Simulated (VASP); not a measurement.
# InAs (F-43m) in VASP: single point with PBEsol

Aim: the single point of InAs with PBEsol.

All numbers are computed with VASP 6.6.1; they aren't measurements. Logs are shortened: lines on timing, memory, paths and dates and some standing lists are left out, and cuts for length are marked.

### Step 1. The cell of the first run

Symmetry: F-43m, No. 216, cubic system. Conventional cell: a = 6.087 Å, b = 6.087 Å, c = 6.087 Å, α = 90.00°, β = 90.00°, γ = 90.00°. Within 3.5 Å of In (site symmetry -43m) lie 4 As at 2.64 Å. Within 3.5 Å of As (site symmetry -43m) lie 4 In at 2.64 Å.

### Step 2. Single point, PBEsol

The input, POSCAR:

```
InAs
1.0
    0.0000000000      3.0437484611      3.0437484611
    3.0437484611      0.0000000000      3.0437484611
    3.0437484611      3.0437484611      0.0000000000
In As
1 1
Direct
    0.0000000000      0.0000000000      0.0000000000
    0.2500000000      0.2500000000      0.2500000000
```

The input, INCAR.step1:

```
SYSTEM = InAs
PREC = Accurate
ENCUT = 400
EDIFF = 1E-6
ISMEAR = 0
SIGMA = 0.1
LREAL = .FALSE.
LASPH = .TRUE.
NELM = 120
ALGO = Normal
ISIF = 2
LWAVE = .FALSE.
LCHARG = .TRUE.
GGA = PS
NBANDS = 16
GGA_COMPAT = .FALSE.
NEDOS = 2001
LORBIT = 11
```

The input, KPOINTS.step1:

```
regular mesh
0
G
  12 12 12
  0 0 0
```

The input, INCAR.step2:

```
SYSTEM = InAs
PREC = Accurate
ENCUT = 400
EDIFF = 1E-6
ISMEAR = -5
SIGMA = 0.1
LREAL = .FALSE.
LASPH = .TRUE.
NELM = 120
ALGO = Normal
ISIF = 2
LWAVE = .FALSE.
LCHARG = .FALSE.
GGA = PS
LORBIT = 11
NEDOS = 1001
ICHARG = 11
GGA_COMPAT = .FALSE.
```

The input, KPOINTS.step2:

```
regular mesh
0
G
  18 18 18
  0 0 0
```

Potentials or basis: VASP PAW PBE potentials, release 64 (In_d, As).

On the command line:

```console
$ cat potpaw_PBE.64/In_d/POTCAR potpaw_PBE.64/As/POTCAR > POTCAR
$ cp INCAR.step1 INCAR
$ cp KPOINTS.step1 KPOINTS
$ mpirun -np 1 vasp_std > vasp.out
$ cp INCAR.step2 INCAR
$ cp KPOINTS.step2 KPOINTS
$ mpirun -np 1 vasp_std > vasp.out
```

OUTCAR:

```text
SYSTEM = InAs
   PREC = Accurate
   ENCUT = 400
   EDIFF = 1E-6
   ISMEAR = -5
   LREAL = .FALSE.
   LASPH = .TRUE.
   NELM = 120
   ISIF = 2
   GGA = PS
   LORBIT = 11
   ICHARG = 11

 ion  position               nearest neighbor table
   1  0.000  0.000  0.000-   2 2.64   2 2.64   2 2.64   2 2.64
   2  0.250  0.250  0.250-   1 2.64   1 2.64   1 2.64   1 2.64

  LATTYP: Found a face centered cubic cell.
 ALAT       =     6.0874969222

  Lattice vectors:

 A1 = (   0.0000000000,   3.0437484611,   3.0437484611)
 A2 = (   3.0437484611,   0.0000000000,   3.0437484611)
 A3 = (   3.0437484611,   3.0437484611,   0.0000000000)

Analysis of symmetry for initial positions (statically):
=====================================================================
 Subroutine PRICEL returns:
 Original cell was already a primitive cell.

 Routine SETGRP: Setting up the symmetry group for a
 face centered cubic supercell.

 Subroutine GETGRP returns: Found 24 space group operations
 (whereof 24 operations were pure point group operations)
 out of a pool of 48 trial point group operations.

The static configuration has the point symmetry T_d .

Analysis of symmetry for dynamics (positions and initial velocities):
=====================================================================
 Subroutine PRICEL returns:
 Original cell was already a primitive cell.

 Routine SETGRP: Setting up the symmetry group for a
 face centered cubic supercell.

 Subroutine GETGRP returns: Found 24 space group operations
 (whereof 24 operations were pure point group operations)
 out of a pool of 48 trial point group operations.

The dynamic configuration has the point symmetry T_d .

 Subroutine INISYM returns: Found 24 space group operations
 (whereof 24 operations are pure point group operations),
 and found     1 'primitive' translations

----------------------------------------------------------------------------------------

                                     Primitive cell

  volume of cell :      56.3970

  direct lattice vectors                    reciprocal lattice vectors
     0.000000000  3.043748461  3.043748461    -0.164271130  0.164271130  0.164271130
     3.043748461  0.000000000  3.043748461     0.164271130 -0.164271130  0.164271130
     3.043748461  3.043748461  0.000000000     0.164271130  0.164271130 -0.164271130

  length of vectors
     4.304510354  4.304510354  4.304510354     0.284525944  0.284525944  0.284525944

  position of ions in fractional coordinates (direct lattice)
     0.000000000  0.000000000  0.000000000
     0.250000000  0.250000000  0.250000000

  ion indices of the primitive-cell ions
   primitive index   ion index
                 1           1
                 2           2

----------------------------------------------------------------------------------------

 KPOINTS: regular mesh

Automatic generation of k-mesh.
 Grid dimensions read from file:
 generate k-points for:   18   18   18

 Generating k-lattice:

  Cartesian coordinates                     Fractional coordinates (reciprocal lattice)
    -0.009126174  0.009126174  0.009126174     0.055555556  0.000000000  0.000000000
     0.009126174 -0.009126174  0.009126174     0.000000000  0.055555556  0.000000000
     0.009126174  0.009126174 -0.009126174     0.000000000  0.000000000  0.055555556

  Length of vectors
     0.015806997  0.015806997  0.015806997

  Shift w.r.t. Gamma in fractional coordinates (k-lattice)
     0.000000000  0.000000000  0.000000000

 TETIRR: Found    806 inequivalent tetrahedra from    34992

 Subroutine IBZKPT returns following result:
 ===========================================

 Found    195 irreducible k-points:

 Following reciprocal coordinates:
            Coordinates               Weight
  0.000000  0.000000  0.000000      1.000000
  0.055556  0.000000  0.000000      8.000000
  0.111111  0.000000  0.000000      8.000000
  0.166667  0.000000  0.000000      8.000000
  0.222222  0.000000  0.000000      8.000000
  0.277778  0.000000  0.000000      8.000000
[... 16 lines left out ...]
 -0.277778  0.055556  0.000000     24.000000
 -0.222222  0.055556  0.000000     24.000000
 [... further k-points ...]
   k-points           NKPTS =    195   k-points in BZ     NKDIM =    195   number of bands    NBANDS=     13
   number of dos      NEDOS =   1001   number of ions     NIONS =      2
   total plane-waves  NPLWV =  21952
   dimension x,y,z NGX =    28 NGY =   28 NGZ =   28
   dimension x,y,z NGXF=    56 NGYF=   56 NGZF=   56
   ions per type =               1   1
   NGX,Y,Z   is equivalent  to a cutoff of  10.81, 10.81, 10.81 a.u.
   NGXF,Y,Z  is equivalent  to a cutoff of  21.63, 21.63, 21.63 a.u.
 SYSTEM =  InAs
   PREC   = accura    normal or accurate (medium, high low for compatibility)
   ISTART =      0    job   : 0-new  1-cont  2-samecut
   ICHARG =     11    charge: 1-file 2-atom 10-const
   ISPIN  =      1    spin polarized calculation?
   LNONCOLLINEAR =      F non collinear calculations
   LSORBIT =      F    spin-orbit coupling
   LASPH  =      T    aspherical Exc in radial PAW
   ENCUT  =  400.0 eV  29.40 Ry    5.42 a.u.   7.02  7.02  7.02*2*pi/ulx,y,z
   NELM   =    120;   NELMIN=  2; NELMDL=  0     # of ELM steps
   EDIFF  = 0.1E-05   stopping-criterion for ELM
   LREAL  =      F    real-space projection
   EDIFFG = 0.1E-04   stopping-criterion for IOM
   NSW    =      0    number of steps for IOM
   IBRION =     -1    ionic relax: 0-MD 1-quasi-New 2-CG
   NFREE  =      0    steps in history (QN), initial steepest desc. (CG)
   ISIF   =      2    stress and relaxation
   ISYM   =      2    0-nonsym 1-usesym 2-fastsym
   POTIM  = 0.5000    time-step for ionic-motion
   TEBEG  =    0.0;   TEEND  =   0.0 temperature during run
   PSTRESS=    0.0 pullay stress
   NELECT =      18.0000    total number of electrons
   NUPDOWN=      -1.0000    fix difference up-down
   EMIN   =  10.00;   EMAX   =-10.00  energy-range for DOS
   EFERMI =   0.00;   METHOD = LEGACY
   ISMEAR =    -5;   SIGMA  =   0.10  broadening in eV -4-tet -1-fermi 0-gaus
   EFERMI_NEDOS =   21; number of points for ismear=-14 and -15
   IALGO  =     38    algorithm
   IMIX   =      4    mixing-type and parameters
     AMIX     =   0.40;   BMIX     =  1.00
     AMIX_MAG =   1.60;   BMIX_MAG =  1.00
  volume/ion in A,a.u.               =      28.20       190.29
  Fermi-wavevector in a.u.,A,eV,Ry     =   1.118786  2.114198 17.030160  1.251681
  Thomas-Fermi vector in A             =   2.255420
   LORBIT       =     11    0 simple, 1 ext, 2 COOP (PROOUT), +10 PAW based schemes
   GGA     = PS    functional components
   LHFCALC =     F    Hartree Fock is set to
   AEXX    =    0.0000 exact exchange contribution
   IVDW    =     0    specifies the selected vdW correction
   LEPSILON=     F    determine dielectric tensor
   LRPA    =     F    only Hartree local field effects (RPA)
 non-spin polarized calculation
 Fermi weights with tetrahedron method with Bloechl corrections
  energy-cutoff  :      400.00
  volume of cell :       56.40
 maximum number of plane-waves:      1038

 number of electron      18.0000010 magnetization

 Free energy of the ion-electron system (eV)
  ---------------------------------------------------
  ext. energy  EPLUGINS =         0.00000000
  ---------------------------------------------------
  free energy    TOTEN  =        -8.49046945 eV

  energy without entropy =       -8.49046945  energy(sigma->0) =       -8.49046945

 E-fermi :   4.1735     XC(G=0):  -9.1972

 val. band max:        4.1724164341   @ k =   0.0000   0.0000   0.0000
 cond. band min:       4.1724168246   @ k =   0.0000   0.0000   0.0000
 fundamental gap:      0.0000003905
 Fermi energy:         4.1735251320

 k-point     1 :       0.0000    0.0000    0.0000
  band No.  band energies     occupation
      1     -10.1196      2.00000
      2     -10.1196      2.00000
      3     -10.1196      2.00000
      4      -9.9977      2.00000
      5      -9.9977      2.00000
      6      -7.5898      2.00000
      7       3.7888      2.00000
      8       4.1724      2.00000
      9       4.1724      2.00000
     10       4.1724      0.00001
     11       8.0199      0.00000
     12       8.0199      0.00000
     13       8.0199      0.00000

 k-point     2 :       0.0556    0.0000    0.0000
  band No.  band energies     occupation
      1     -10.1236      2.00000
      2     -10.1184      2.00000
      3     -10.1184      2.00000
      4      -9.9978      2.00000
      5      -9.9978      2.00000
      6      -7.5583      2.00000
      7       3.2145      2.00000
      8       4.1313      2.00000
      9       4.1313      2.00000
     10       4.6405     -0.00000
     11       8.0170      0.00000
     12       8.0811      0.00000
     13       8.0811      0.00000

 k-point     3 :       0.1111    0.0000    0.0000
  band No.  band energies     occupation
      1     -10.1350      2.00000
      2     -10.1152      2.00000
      3     -10.1152      2.00000
      4      -9.9979      2.00000
      5      -9.9979      2.00000
      6      -7.4651      2.00000
      7       2.4342      2.00000
      8       4.0199      2.00000
      9       4.0199      2.00000
     10       5.0823      0.00000
     11       8.0931      0.00000
     12       8.2442      0.00000
     13       8.2442      0.00000
[... 305 lines left out ...]
 k-point    23 :      -0.2778    0.0556    0.0000
  band No.  band energies     occupation
      1     -10.2008      2.00000
      2     -10.0979      2.00000
      3     -10.0956      2.00000
      4      -9.9979      2.00000
      5      -9.9936      2.00000
      6      -6.7766      2.00000
      7      -0.1243      2.00000
      8       3.1223      2.00000
      9       3.5703      2.00000
     10       5.4747      0.00000
     11       8.7303      0.00000
     12       8.8125      0.00000
     13       9.7003      0.00000

 k-point    24 :      -0.2222    0.0556    0.0000
  band No.  band energies     occupation
      1     -10.1814      2.00000
      2     -10.1032      2.00000
      3     -10.1002      2.00000
      4      -9.9992      2.00000
      5      -9.9949      2.00000
      6      -7.0169      2.00000
      7       0.5713      2.00000
      8       3.2800      2.00000
      9       3.7410      2.00000
     10       5.5437      0.00000
     11       8.6026      0.00000
     12       8.6131      0.00000
     13       9.2356      0.00000

 [... further k-points ...]

------------------------ aborting loop because EDIFF is reached ----------------------------------------

  FORCE on cell =-STRESS in cart. coord.  units (eV):
  Direction    XX          YY          ZZ          XY          YZ          ZX
  --------------------------------------------------------------------------------------
  -------------------------------------------------------------------------------------
  Total        0.0159249      0.0159249      0.0159249     -0.0000000      0.0000000     -0.0000000
  in kB        0.4524081      0.4524081      0.4524081     -0.0000000      0.0000000     -0.0000000
  external PRESSURE =       0.4524081 kB  Pullay stress =       0.0000000 kB

 VOLUME and BASIS-vectors are now :
 -----------------------------------------------------------------------------
  energy-cutoff  :      400.00
  volume of cell :       56.40
      direct lattice vectors                 reciprocal lattice vectors
     0.000000000  3.043748461  3.043748461    -0.164271130  0.164271130  0.164271130
     3.043748461  0.000000000  3.043748461     0.164271130 -0.164271130  0.164271130
     3.043748461  3.043748461  0.000000000     0.164271130  0.164271130 -0.164271130

 POSITION                                       TOTAL-FORCE (eV/Angst)
 -----------------------------------------------------------------------------------
      0.00000      0.00000      0.00000        -0.000000     -0.000000     -0.000000
      1.52187      1.52187      1.52187         0.000000      0.000000      0.000000
 -----------------------------------------------------------------------------------
    total drift:                               -0.000000     -0.000000      0.000000

  FREE ENERGIE OF THE ION-ELECTRON SYSTEM (eV)
  ---------------------------------------------------
  free  energy   TOTEN  =        -8.4904694548 eV

  energy  without entropy=       -8.4904694548  energy(sigma->0) =       -8.49046945

 total charge

# of ion       s       p       d       tot
------------------------------------------
    1        0.849   0.718   9.886  11.454
    2        1.225   1.547   0.021   2.794
--------------------------------------------------
tot          2.074   2.266   9.907  14.248
```

Wall time 1.9 min (1 thread of Intel Xeon (Emerald Rapids), shared host); peak memory 0.23 GiB.

Results:

- Valence electrons inside the program's atomic spheres: In 11.45; As 2.79

Caveat: the PAW data sets were made with another functional, which shifts forces and pressure a little; spin-orbit coupling is left out, which moves the levels of the heavy elements.
